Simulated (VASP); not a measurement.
# Sc (Fm-3m) in VASP: a series of runs, part 2 of 2

VASP 6.6.1.

### Step 3. Single point, PBEsol

Contents of INCAR:

```
SYSTEM = Sc
  PREC = Accurate
  ENCUT = 520
  EDIFF = 1E-6
  ISMEAR = -1
  SIGMA = 0.03
  LREAL = .False.
  LASPH = .True.
  NELM = 100
  ALGO = Normal
  ISIF = 2
  LWAVE = .False.
  LCHARG = .False.
  GGA = PS
  NBANDS = 12
```

Contents of KPOINTS:

```
Automatic mesh
0
Gamma
  13 13 13
  0 0 0
```

Contents of POSCAR:

```
Sc
1.0
    0.0000000000      2.3097180993      2.3097180993
    2.3097180993      0.0000000000      2.3097180993
    2.3097180993      2.3097180993      0.0000000000
Sc
1
Direct
    0.0000000000      0.0000000000      0.0000000000
```

Potentials or basis: VASP PAW PBE potentials, release 64 (Sc_sv).

The run is started by

```bash
$ cat potpaw_PBE.64/Sc_sv/POTCAR > POTCAR
$ mpirun -np 1 vasp_std > vasp.out
```

OUTCAR:

```text
SYSTEM = Sc
   PREC = Accurate
   ENCUT = 520
   EDIFF = 1E-6
   ISMEAR = -1
   LREAL = .False.
   LASPH = .True.
   NELM = 100
   ISIF = 2
   GGA = PS

 ion  position               nearest neighbor table
   1  0.000  0.000  0.000-

  LATTYP: Found a face centered cubic cell.
 ALAT       =     4.6194361986

  Lattice vectors:

 A1 = (   0.0000000000,   2.3097180993,   2.3097180993)
 A2 = (   2.3097180993,   0.0000000000,   2.3097180993)
 A3 = (   2.3097180993,   2.3097180993,   0.0000000000)

Analysis of symmetry for initial positions (statically):
=====================================================================
 Subroutine PRICEL returns:
 Original cell was already a primitive cell.

 Routine SETGRP: Setting up the symmetry group for a
 face centered cubic supercell.

 Subroutine GETGRP returns: Found 48 space group operations
 (whereof 48 operations were pure point group operations)
 out of a pool of 48 trial point group operations.

The static configuration has the point symmetry O_h .

Analysis of symmetry for dynamics (positions and initial velocities):
=====================================================================
 Subroutine PRICEL returns:
 Original cell was already a primitive cell.

 Routine SETGRP: Setting up the symmetry group for a
 face centered cubic supercell.

 Subroutine GETGRP returns: Found 48 space group operations
 (whereof 48 operations were pure point group operations)
 out of a pool of 48 trial point group operations.

The dynamic configuration has the point symmetry O_h .

 Subroutine INISYM returns: Found 48 space group operations
 (whereof 48 operations are pure point group operations),
 and found     1 'primitive' translations

----------------------------------------------------------------------------------------

                                     Primitive cell

  volume of cell :      24.6438

  direct lattice vectors                    reciprocal lattice vectors
     0.000000000  2.309718099  2.309718099    -0.216476634  0.216476634  0.216476634
     2.309718099  0.000000000  2.309718099     0.216476634 -0.216476634  0.216476634
     2.309718099  2.309718099  0.000000000     0.216476634  0.216476634 -0.216476634

  length of vectors
     3.266434661  3.266434661  3.266434661     0.374948529  0.374948529  0.374948529

  position of ions in fractional coordinates (direct lattice)
     0.000000000  0.000000000  0.000000000

  ion indices of the primitive-cell ions
   primitive index   ion index
                 1           1

----------------------------------------------------------------------------------------

 KPOINTS: Automatic mesh

Automatic generation of k-mesh.
 Grid dimensions read from file:
 generate k-points for:   13   13   13

 Generating k-lattice:

  Cartesian coordinates                     Fractional coordinates (reciprocal lattice)
    -0.016652049  0.016652049  0.016652049     0.076923077  0.000000000  0.000000000
     0.016652049 -0.016652049  0.016652049     0.000000000  0.076923077  0.000000000
     0.016652049  0.016652049 -0.016652049     0.000000000  0.000000000  0.076923077

  Length of vectors
     0.028842195  0.028842195  0.028842195

  Shift w.r.t. Gamma in fractional coordinates (k-lattice)
     0.000000000  0.000000000  0.000000000

 Subroutine IBZKPT returns following result:
 ===========================================

 Found     84 irreducible k-points:

 Following reciprocal coordinates:
            Coordinates               Weight
  0.000000  0.000000  0.000000      1.000000
  0.076923  0.000000  0.000000      8.000000
  0.153846  0.000000  0.000000      8.000000
  0.230769  0.000000  0.000000      8.000000
  0.307692  0.000000  0.000000      8.000000
  0.384615  0.000000  0.000000      8.000000
[... 16 lines left out ...]
  0.384615  0.153846  0.000000     24.000000
  0.461538  0.153846  0.000000     24.000000
 [... further k-points ...]
   k-points           NKPTS =     84   k-points in BZ     NKDIM =     84   number of bands    NBANDS=     12
   number of dos      NEDOS =    301   number of ions     NIONS =      1
   total plane-waves  NPLWV =  13824
   dimension x,y,z NGX =    24 NGY =   24 NGZ =   24
   dimension x,y,z NGXF=    48 NGYF=   48 NGZF=   48
   ions per type =               1
   NGX,Y,Z   is equivalent  to a cutoff of  12.21, 12.21, 12.21 a.u.
   NGXF,Y,Z  is equivalent  to a cutoff of  24.43, 24.43, 24.43 a.u.
 SYSTEM =  Sc
   PREC   = accura    normal or accurate (medium, high low for compatibility)
   ISTART =      0    job   : 0-new  1-cont  2-samecut
   ICHARG =      2    charge: 1-file 2-atom 10-const
   ISPIN  =      1    spin polarized calculation?
   LNONCOLLINEAR =      F non collinear calculations
   LSORBIT =      F    spin-orbit coupling
   LASPH  =      T    aspherical Exc in radial PAW
   ENCUT  =  520.0 eV  38.22 Ry    6.18 a.u.   6.07  6.07  6.07*2*pi/ulx,y,z
   NELM   =    100;   NELMIN=  2; NELMDL= -5     # of ELM steps
   EDIFF  = 0.1E-05   stopping-criterion for ELM
   LREAL  =      F    real-space projection
   EDIFFG = 0.1E-04   stopping-criterion for IOM
   NSW    =      0    number of steps for IOM
   IBRION =     -1    ionic relax: 0-MD 1-quasi-New 2-CG
   NFREE  =      0    steps in history (QN), initial steepest desc. (CG)
   ISIF   =      2    stress and relaxation
   ISYM   =      2    0-nonsym 1-usesym 2-fastsym
   POTIM  = 0.5000    time-step for ionic-motion
   TEBEG  =    0.0;   TEEND  =   0.0 temperature during run
   PSTRESS=    0.0 pullay stress
   NELECT =      11.0000    total number of electrons
   NUPDOWN=      -1.0000    fix difference up-down
   EMIN   =  10.00;   EMAX   =-10.00  energy-range for DOS
   EFERMI =   0.00;   METHOD = LEGACY
   ISMEAR =    -1;   SIGMA  =   0.03  broadening in eV -4-tet -1-fermi 0-gaus
   EFERMI_NEDOS =   21; number of points for ismear=-14 and -15
   IALGO  =     38    algorithm
   IMIX   =      4    mixing-type and parameters
     AMIX     =   0.40;   BMIX     =  1.00
     AMIX_MAG =   1.60;   BMIX_MAG =  1.00
  volume/ion in A,a.u.               =      24.64       166.30
  Fermi-wavevector in a.u.,A,eV,Ry     =   1.251133  2.364298 21.297653  1.565333
  Thomas-Fermi vector in A             =   2.385095
   LORBIT       =      0    0 simple, 1 ext, 2 COOP (PROOUT), +10 PAW based schemes
   GGA     = PS    functional components
   LHFCALC =     F    Hartree Fock is set to
   AEXX    =    0.0000 exact exchange contribution
   IVDW    =     0    specifies the selected vdW correction
   LEPSILON=     F    determine dielectric tensor
   LRPA    =     F    only Hartree local field effects (RPA)
 non-spin polarized calculation
  energy-cutoff  :      520.00
  volume of cell :       24.64
 maximum number of plane-waves:       676
   NGX = 13   NGY = 13   NGZ = 13

 number of electron      10.9999999 magnetization

 Free energy of the ion-electron system (eV)
  ---------------------------------------------------
  ext. energy  EPLUGINS =         0.00000000
  ---------------------------------------------------
  free energy    TOTEN  =        -6.55474198 eV

  energy without entropy =       -6.54835572  energy(sigma->0) =       -6.55154885

 E-fermi :   3.6368     XC(G=0):  -9.9884

 val. band max:        3.6358841728   @ k =  -0.3077   0.3077   0.0000
 cond. band min:       3.6404444372   @ k =  -0.4615   0.3077   0.1538
 fundamental gap:      0.0045602644
 Fermi energy:         3.6367854489

 k-point     1 :       0.0000    0.0000    0.0000
  band No.  band energies     occupation
      1     -45.5871      2.00000
      2     -24.0895      2.00000
      3     -24.0895      2.00000
      4     -24.0895      2.00000
      5      -1.5632      2.00000
      6       5.2123      0.00000
      7       5.2123      0.00000
      8       5.2123      0.00000
      9       6.5941      0.00000
     10       6.5941      0.00000
     11      16.1613      0.00000
     12      19.5193      0.00000
[... 331 lines left out ...]
 k-point    24 :       0.4615    0.1538    0.0000
  band No.  band energies     occupation
      1     -45.5250      2.00000
      2     -24.4392      2.00000
      3     -24.1859      2.00000
      4     -24.1628      2.00000
      5       1.9258      2.00000
      6       3.6225      1.23296
      7       4.7743      0.00000
      8       5.5422      0.00000
      9       7.5277      0.00000
     10       7.6015      0.00000
     11      10.9594      0.00000
     12      15.6090      0.00000

 [... further k-points ...]

------------------------ aborting loop because EDIFF is reached ----------------------------------------

  FORCE on cell =-STRESS in cart. coord.  units (eV):
  Direction    XX          YY          ZZ          XY          YZ          ZX
  --------------------------------------------------------------------------------------
  -------------------------------------------------------------------------------------
  Total       -0.3446268     -0.3446268     -0.3446268      0.0000000      0.0000000      0.0000000
  in kB      -22.4054007    -22.4054007    -22.4054007      0.0000000      0.0000000      0.0000000
  external PRESSURE =     -22.4054007 kB  Pullay stress =       0.0000000 kB

 VOLUME and BASIS-vectors are now :
 -----------------------------------------------------------------------------
  energy-cutoff  :      520.00
  volume of cell :       24.64
      direct lattice vectors                 reciprocal lattice vectors
     0.000000000  2.309718099  2.309718099    -0.216476634  0.216476634  0.216476634
     2.309718099  0.000000000  2.309718099     0.216476634 -0.216476634  0.216476634
     2.309718099  2.309718099  0.000000000     0.216476634  0.216476634 -0.216476634

 POSITION                                       TOTAL-FORCE (eV/Angst)
 -----------------------------------------------------------------------------------
      0.00000      0.00000      0.00000         0.000000     -0.000000     -0.000000
 -----------------------------------------------------------------------------------
    total drift:                                0.000000      0.000000      0.000000

  FREE ENERGIE OF THE ION-ELECTRON SYSTEM (eV)
  ---------------------------------------------------
  free  energy   TOTEN  =        -6.5547419763 eV

  energy  without entropy=       -6.5483557229  energy(sigma->0) =       -6.55154885
```

OSZICAR:

```text
N       E                     dE             d eps       ncg     rms          rms(c)
DAV:   1     0.730569523451E+02    0.73057E+02   -0.50449E+03  2024   0.897E+02
DAV:   2    -0.590056948485E+01   -0.78958E+02   -0.77454E+02  2016   0.287E+02
DAV:   3    -0.731296766174E+01   -0.14124E+01   -0.13876E+01  2628   0.487E+01
DAV:   4    -0.733411721765E+01   -0.21150E-01   -0.21132E-01  2540   0.482E+00
DAV:   5    -0.733452644224E+01   -0.40922E-03   -0.40922E-03  2728   0.638E-01    0.556E+00
DAV:   6    -0.664676390111E+01    0.68776E+00   -0.10325E+00  3044   0.144E+01    0.160E+00
DAV:   7    -0.656042738055E+01    0.86337E-01   -0.20085E-01  3192   0.604E+00    0.591E-01
DAV:   8    -0.655583023659E+01    0.45971E-02   -0.19179E-02  2436   0.202E+00    0.211E-01
DAV:   9    -0.655476271840E+01    0.10675E-02   -0.35913E-03  3008   0.846E-01    0.345E-02
DAV:  10    -0.655474580364E+01    0.16915E-04   -0.15360E-04  3120   0.159E-01    0.129E-02
DAV:  11    -0.655474192623E+01    0.38774E-05   -0.10471E-05  3100   0.453E-02    0.136E-03
DAV:  12    -0.655474197631E+01   -0.50075E-07   -0.91801E-08  1228   0.455E-03
   1 F= -.65547420E+01 E0= -.65515488E+01  d E =-.638625E-02
```

stdout:

```text
POSCAR found type information on POSCAR Sc
 POSCAR found :  1 types and       1 ions
 scaLAPACK will be used
 -----------------------------------------------------------------------------
|                                                                             |
|                                                                             |
|     You enforced a specific xc type in the INCAR file but a different       |
|     I HOPE YOU KNOW WHAT YOU ARE DOING!                                     |
|                                                                             |
 -----------------------------------------------------------------------------

 LDA part: xc-table for (Slater+PW92), standard interpolation
 POSCAR, INCAR and KPOINTS ok, starting setup
 FFT: planning ... GRIDC
 FFT: planning ... GRID_SOFT
 FFT: planning ... GRID
 WAVECAR not read
 entering main loop
```

Wall time 6.2 s (1 thread of Intel Xeon 6975P-C (Granite Rapids), shared host); peak memory 0.15 GiB.

Results:

- Free energy: -6.5547 eV
- Pressure: -2.2 GPa

Caveat: the PAW data sets were made with another functional, which shifts forces and pressure a little.
